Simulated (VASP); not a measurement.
A run of VASP 6.6.1:

File INCAR:

```
PREC     = Accurate       # precision mode
ENCUT    = 500            # plane-wave cutoff, eV
EDIFF    = 1E-6           # SCF threshold, eV
ISMEAR   = -1             # smearing method
SIGMA    = 0.1            # smearing width, eV
LREAL    = F              # projectors in reciprocal space
LASPH    = T              # aspherical terms in the spheres
NELM     = 120            # most SCF steps
ALGO     = Normal         # electronic algorithm
ISIF     = 2              # what is computed and relaxed
LWAVE    = F              # write WAVECAR
LCHARG   = T              # write CHGCAR
LELF     = T              # ELF
LVHAR    = T            
NBANDS   = 39             # bands
GGA_COMPAT= F
```

The input KPOINTS:

```
Automatic mesh
0
Gamma
  8 8 8
```

The input POSCAR:

```
SrPd2
1.0
    0.0000000000      3.8512643400      3.8512643400
    3.8512643400      0.0000000000      3.8512643400
    3.8512643400      3.8512643400      0.0000000000
Pd Sr
4 2
Direct
    0.6250000000      0.6250000000      0.6250000000
    0.1250000000      0.6250000000      0.6250000000
    0.6250000000      0.6250000000      0.1250000000
    0.6250000000      0.1250000000      0.6250000000
    0.0000000000      0.0000000000      0.0000000000
    0.2500000000      0.2500000000      0.2500000000
```

Potentials or basis: VASP PAW LDA potentials, release 64 (Pd, Sr_sv).

Launch:

```console
$ cat potpaw_LDA.64/Pd/POTCAR potpaw_LDA.64/Sr_sv/POTCAR > POTCAR
$ mpirun -np 1 vasp_std > vasp.out
```

Hardware: 1 thread of Intel(R) Xeon(R) Processor (Emerald Rapids), with other jobs on the host.

Q: How long does it take, and how much memory?

A: It took 120 s on 1 thread of Intel(R) Xeon(R) Processor (Emerald Rapids), with other jobs on the host, peak memory 0.26 GiB. Counts: scf iterations 13, k points 29.
